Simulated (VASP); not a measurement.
# TbSbC2 (Cmmm) in VASP: notebook

The runs below take TbSbC2 through single point, relaxation of cell and atoms, with PBE.

Program: VASP 6.6.1. These are calculated values, not measurements. Logs are shortened: lines on timing, memory, paths and dates and some standing lists are left out, and cuts for length are marked.

## (1) The cell of the first run

Symmetry: Cmmm, No. 65, orthorhombic system. The conventional cell has a = 3.456 Å, b = 7.213 Å, c = 6.823 Å, α = 90.00°, β = 90.00°, γ = 90.00°. Tb (site symmetry mmm) has 6 Tb at 3.46 to 4.00 Å and 12 C at 3.58 to 4.58 Å and 4 Sb at 3.82 Å within 4.6 Å. Sb (site symmetry mmm) has 6 C at 2.04 to 2.53 Å within 2.7 Å. C (site symmetry m2m) has 3 Sb at 2.04 to 2.53 Å and 3 C at 2.16 to 2.25 Å within 2.7 Å.

The cell was generated, and may not be a known phase.

## (2) Single point, PBE

File INCAR:

```
PREC = Accurate
ENCUT = 600
EDIFF = 1E-6
ISMEAR = 0
SIGMA = 0.1
LREAL = False
LASPH = True
NELM = 200
ALGO = Normal
ISIF = 2
LWAVE = False
LCHARG = False
GGA = PE
NBANDS = 19
GGA_COMPAT = False
LMAXMIX = 6
```

File KPOINTS:

```
Automatic mesh
0
Gamma
  6 6 4
```

File POSCAR:

```
TbSbC2
1.0
    1.7279989400     -3.6062896100      0.0000000000
    1.7279989400      3.6062896100      0.0000000000
    0.0000000000      0.0000000000      6.8225693600
Tb Sb C
1 1 2
Direct
    0.0000000000      0.0000000000      0.5000000000
    0.5000000000      0.5000000000      0.0000000000
    0.1495920200      0.8504079800      0.0000000000
    0.8504079800      0.1495920200      0.0000000000
```

Potentials or basis: VASP PAW PBE potentials, release 64 (Tb_3, Sb, C), 4f in core.

Started as:

```
> cat potpaw_PBE.64/Tb_3/POTCAR potpaw_PBE.64/Sb/POTCAR potpaw_PBE.64/C/POTCAR > POTCAR
> mpirun -np 1 vasp_std > vasp.out
```

OUTCAR:

```text
PREC = Accurate
   ENCUT = 600
   EDIFF = 1E-6
   ISMEAR = 0
   LREAL = False
   LASPH = True
   NELM = 200
   ISIF = 2
   GGA = PE

 ion  position               nearest neighbor table
   1  0.000  0.000  0.500-
   2  0.500  0.500  0.000-   3 2.04   4 2.04   3 2.04   4 2.04   3 2.53   4 2.53
   3  0.150  0.850  0.000-   2 2.04   2 2.04   2 2.53
   4  0.850  0.150  0.000-   2 2.04   2 2.04   2 2.53

  LATTYP: Found a base centered orthorhombic cell.
 ALAT       =     3.4559978800
 B/A-ratio  =     2.0869744341
 C/A-ratio  =     1.9741242897

  Lattice vectors:

 A1 = (   1.7279989400,  -3.6062896100,   0.0000000000)
 A2 = (   1.7279989400,   3.6062896100,   0.0000000000)
 A3 = (   0.0000000000,   0.0000000000,   6.8225693600)

Analysis of symmetry for initial positions (statically):
=====================================================================
 Subroutine PRICEL returns:
 Original cell was already a primitive cell.

 Routine SETGRP: Setting up the symmetry group for a
 base centered orthorhombic supercell.

 Subroutine GETGRP returns: Found  8 space group operations
 (whereof  8 operations were pure point group operations)
 out of a pool of  8 trial point group operations.

The static configuration has the point symmetry D_2h.

Analysis of symmetry for dynamics (positions and initial velocities):
=====================================================================
 Subroutine PRICEL returns:
 Original cell was already a primitive cell.

 Routine SETGRP: Setting up the symmetry group for a
 base centered orthorhombic supercell.

 Subroutine GETGRP returns: Found  8 space group operations
 (whereof  8 operations were pure point group operations)
 out of a pool of  8 trial point group operations.

The dynamic configuration has the point symmetry D_2h.

 Subroutine INISYM returns: Found  8 space group operations
 (whereof  8 operations are pure point group operations),
 and found     1 'primitive' translations

----------------------------------------------------------------------------------------

                                     Primitive cell

  volume of cell :      85.0319

  direct lattice vectors                    reciprocal lattice vectors
     1.727998940 -3.606289610  0.000000000     0.289352029 -0.138646657  0.000000000
     1.727998940  3.606289610  0.000000000     0.289352029  0.138646657  0.000000000
     0.000000000  0.000000000  6.822569360     0.000000000  0.000000000  0.146572346

  length of vectors
     3.998912988  3.998912988  6.822569360     0.320854317  0.320854317  0.146572346
[... 80 lines left out ...]
   LNONCOLLINEAR =      F non collinear calculations
   LSORBIT =      F    spin-orbit coupling
   LASPH  =      T    aspherical Exc in radial PAW
   ENCUT  =  600.0 eV  44.10 Ry    6.64 a.u.   7.99  7.99 13.63*2*pi/ulx,y,z
   NELM   =    200;   NELMIN=  2; NELMDL= -5     # of ELM steps
   EDIFF  = 0.1E-05   stopping-criterion for ELM
   LREAL  =      F    real-space projection
[... 7 lines left out ...]
   TEBEG  =    0.0;   TEEND  =   0.0 temperature during run
   PSTRESS=    0.0 pullay stress
   NELECT =      22.0000    total number of electrons
   NUPDOWN=      -1.0000    fix difference up-down
   EMIN   =  10.00;   EMAX   =-10.00  energy-range for DOS
   EFERMI =   0.00;   METHOD = LEGACY
   ISMEAR =     0;   SIGMA  =   0.10  broadening in eV -4-tet -1-fermi 0-gaus
   EFERMI_NEDOS =   21; number of points for ismear=-14 and -15
   IALGO  =     38    algorithm
   IMIX   =      4    mixing-type and parameters
     AMIX     =   0.40;   BMIX     =  1.00
     AMIX_MAG =   1.60;   BMIX_MAG =  1.00
  volume/ion in A,a.u.               =      21.26       143.46
  Fermi-wavevector in a.u.,A,eV,Ry     =   1.043170  1.971305 14.805907  1.088203
  Thomas-Fermi vector in A             =   2.177867
   LORBIT       =      0    0 simple, 1 ext, 2 COOP (PROOUT), +10 PAW based schemes
   GGA     = PE    functional components
   LHFCALC =     F    Hartree Fock is set to
   AEXX    =    0.0000 exact exchange contribution
   IVDW    =     0    specifies the selected vdW correction
   LEPSILON=     F    determine dielectric tensor
   LRPA    =     F    only Hartree local field effects (RPA)
 non-spin polarized calculation
 Gauss-broadening in eV      SIGMA  =   0.10
  energy-cutoff  :      600.00
  volume of cell :       85.03
 maximum number of plane-waves:      2863
   NGX = 15   NGY = 15   NGZ = 27

 number of electron      22.0000000 magnetization

 Free energy of the ion-electron system (eV)
  ---------------------------------------------------
  ext. energy  EPLUGINS =         0.00000000
  ---------------------------------------------------
  free energy    TOTEN  =       -16.71071361 eV

  energy without entropy =      -16.69800807  energy(sigma->0) =      -16.70436084

 E-fermi :   4.9110     XC(G=0):  -9.5819

 val. band max:        4.8922703892   @ k =   0.3333   0.1667   0.5000
 cond. band min:       4.9198071426   @ k =   0.5000   0.1667   0.5000
 fundamental gap:      0.0275367534
 Fermi energy:         4.9110195045

 k-point     1 :       0.0000    0.0000    0.0000
  band No.  band energies     occupation
      1     -18.9864      2.00000
      2     -18.7208      2.00000
      3     -18.4670      2.00000
      4     -11.4787      2.00000
      5      -2.5566      2.00000
      6      -1.1164      2.00000
[... 505 lines left out ...]
      6      -3.4023      2.00000
[... 11 lines left out ...]
     18       8.2781      0.00000
     19       9.3070      0.00000

 [... further k-points ...]

------------------------ aborting loop because EDIFF is reached ----------------------------------------

  FORCE on cell =-STRESS in cart. coord.  units (eV):
  Direction    XX          YY          ZZ          XY          YZ          ZX
  --------------------------------------------------------------------------------------
  -------------------------------------------------------------------------------------
  Total       16.1308084      9.8638660     -7.3910609      0.0000000      0.0000000      0.0000000
  in kB      303.9377812    185.8556293   -139.2628682      0.0000000      0.0000000      0.0000000
  external PRESSURE =     116.8435141 kB  Pullay stress =       0.0000000 kB

 VOLUME and BASIS-vectors are now :
 -----------------------------------------------------------------------------
  energy-cutoff  :      600.00
  volume of cell :       85.03
      direct lattice vectors                 reciprocal lattice vectors
     1.727998940 -3.606289610  0.000000000     0.289352029 -0.138646657  0.000000000
     1.727998940  3.606289610  0.000000000     0.289352029  0.138646657  0.000000000
     0.000000000  0.000000000  6.822569360     0.000000000  0.000000000  0.146572346

 POSITION                                       TOTAL-FORCE (eV/Angst)
 -----------------------------------------------------------------------------------
      0.00000      0.00000      3.41128         0.000000      0.000000     -0.000000
      1.72800      0.00000      0.00000         0.000000      0.000000     -0.000000
      1.72800      2.52735      0.00000         0.000000     -3.041265      0.000000
      1.72800     -2.52735      0.00000         0.000000      3.041265     -0.000000
 -----------------------------------------------------------------------------------
    total drift:                                0.000000     -0.000000      0.000000

  FREE ENERGIE OF THE ION-ELECTRON SYSTEM (eV)
  ---------------------------------------------------
  free  energy   TOTEN  =       -16.7107136077 eV

  energy  without entropy=      -16.6980080683  energy(sigma->0) =      -16.70436084
```

Wall time 51 s (1 thread of Intel Xeon Platinum 8488C (Sapphire Rapids), shared host); peak memory 0.28 GiB.

Results:

* Free energy: -16.7107 eV
* Pressure: 11.7 GPa
* Largest force: 3.041 eV/Å
* Band gap on the k mesh: zero (bands 11 and 12 overlap by 1.32 eV)

Forces on the atoms (eV/Å):
```
Tb   0.000  0.000  0.000
Sb   0.000  0.000  0.000
C    0.000 -3.041  0.000
C    0.000  3.041  0.000
```

Levels at points of the mesh, in eV from the Fermi level:
| k point | band 9 | band 10 | band 11 | band 12 | band 13 | band 14 |
| --- | --- | --- | --- | --- | --- | --- |
| (0.00, 0.00, 0.00) | -3.43 | -2.64 | -0.53 | -0.42 | 0.52 | 0.94 |
| (0.50, 0.00, 0.00) | -2.68 | -0.99 | -0.17 | 0.39 | 1.38 | 1.69 |
| (0.50, 0.50, 0.00) | -2.83 | -1.40 | 0.78 | 1.11 | 1.22 | 1.35 |
| (0.00, 0.00, 0.50) | -2.63 | -2.57 | -0.88 | -0.42 | 0.38 | 1.24 |
| (0.50, 0.00, 0.50) | -2.23 | -0.82 | -0.22 | 0.33 | 0.39 | 2.21 |
| (0.50, 0.50, 0.50) | -2.63 | -1.26 | 0.15 | 1.20 | 1.65 | 1.73 |

Caveat: the stress differs along the axes, from -14 to 30 GPa; spin-orbit coupling is left out, which moves the levels of the heavy elements; the 4f electrons are frozen in the core, so they carry no moment and show no levels; forces of over 1 eV/Å act on the atoms, so gaps and moduli don't describe the material at rest. Spin polarisation is off, so any magnetic state and its effect on volume and gap are missing.

## (3) Single point, PBE

This run uses another cell than the first one, of 21.50 Å³/atom.

File INCAR:

```
SYSTEM = TbSbC2
PREC = Accurate ; ENCUT = 600
EDIFF = 1E-6 ; ISMEAR = 0
SIGMA = 0.1 ; LREAL = .FALSE.
LASPH = .TRUE. ; NELM = 200
ALGO = Normal ; ISIF = 2
LWAVE = .FALSE. ; LCHARG = .FALSE.
GGA = PE ; NBANDS = 19
GGA_COMPAT = .FALSE. ; LMAXMIX = 6
```

File KPOINTS:

```
regular mesh
0
G
  6 6 4
  0 0 0
```

File POSCAR:

```
TbSbC2
1.0
    3.0185080932     -3.0205346201      0.0000000000
    3.0185080932      3.0205346201      0.0000000000
    0.0000000000      0.0000000000      4.7152436876
Tb Sb C
1 1 2
Direct
    0.0000000000      0.0000000000      0.5000000000
    0.5000000000      0.5000000000      0.0000000000
    0.1085394669      0.8914605331      0.0000000000
    0.8914605331      0.1085394669      0.0000000000
```

Potentials or basis: VASP PAW PBE potentials, release 64 (Tb_3, Sb, C), 4f in core.

Started as:

```
> cat potpaw_PBE.64/Tb_3/POTCAR potpaw_PBE.64/Sb/POTCAR potpaw_PBE.64/C/POTCAR > POTCAR
> mpirun -np 1 vasp_std > vasp.out
```

It took 37 s on 1 thread of Intel Xeon Platinum 8488C (Sapphire Rapids), shared host; peak memory 0.28 GiB.

It converged, with:

| Quantity | Value |
| --- | --- |
| Free energy | -24.1392 eV |
| Pressure | 0.3 GPa |
| Largest force | 0.065 eV/Å |
| Band gap on the k mesh | zero (bands 11 and 12 overlap by 1.16 eV) |

Forces on the atoms (eV/Å):
```
Tb   0.000  0.000  0.000
Sb   0.000  0.000  0.000
C    0.000 -0.065  0.000
C    0.000  0.065  0.000
```

Stress tensor (GPa, compression positive):
```
0.21 0.00 0.00
0.00 0.18 0.00
0.00 0.00 0.61
```

Levels at points of the mesh, in eV from the Fermi level:
```csv
k point,band 7,band 8,band 9,band 10,band 11,band 12,band 13,band 14,band 15,band 16
"(0.00, 0.00, 0.00)",-4.01,-3.87,-1.39,-0.94,-0.55,-0.47,0.18,0.96,2.12,2.82
"(0.50, 0.00, 0.00)",-4.55,-3.26,-3.07,-2.32,-1.85,0.86,1.01,2.43,2.53,3.16
"(0.50, 0.50, 0.00)",-5.91,-3.14,-1.86,-1.37,-0.12,0.88,1.09,1.62,2.86,2.90
"(0.00, 0.00, 0.50)",-6.22,-4.46,-3.06,-1.01,0.40,0.48,1.21,2.00,2.71,2.88
"(0.50, 0.00, 0.50)",-5.48,-4.97,-3.30,-2.81,-0.95,-0.46,1.69,2.92,3.19,3.58
"(0.50, 0.50, 0.50)",-6.22,-5.52,-2.60,-1.59,0.30,1.86,2.32,3.27,3.67,3.89
```

Caveat: spin-orbit coupling is left out, which moves the levels of the heavy elements; the 4f electrons are frozen in the core, so they carry no moment and show no levels.

(Continued in part 2 of 2.)

The gap in the log of VASP goes by the Fermi energy; the results here count the filled bands.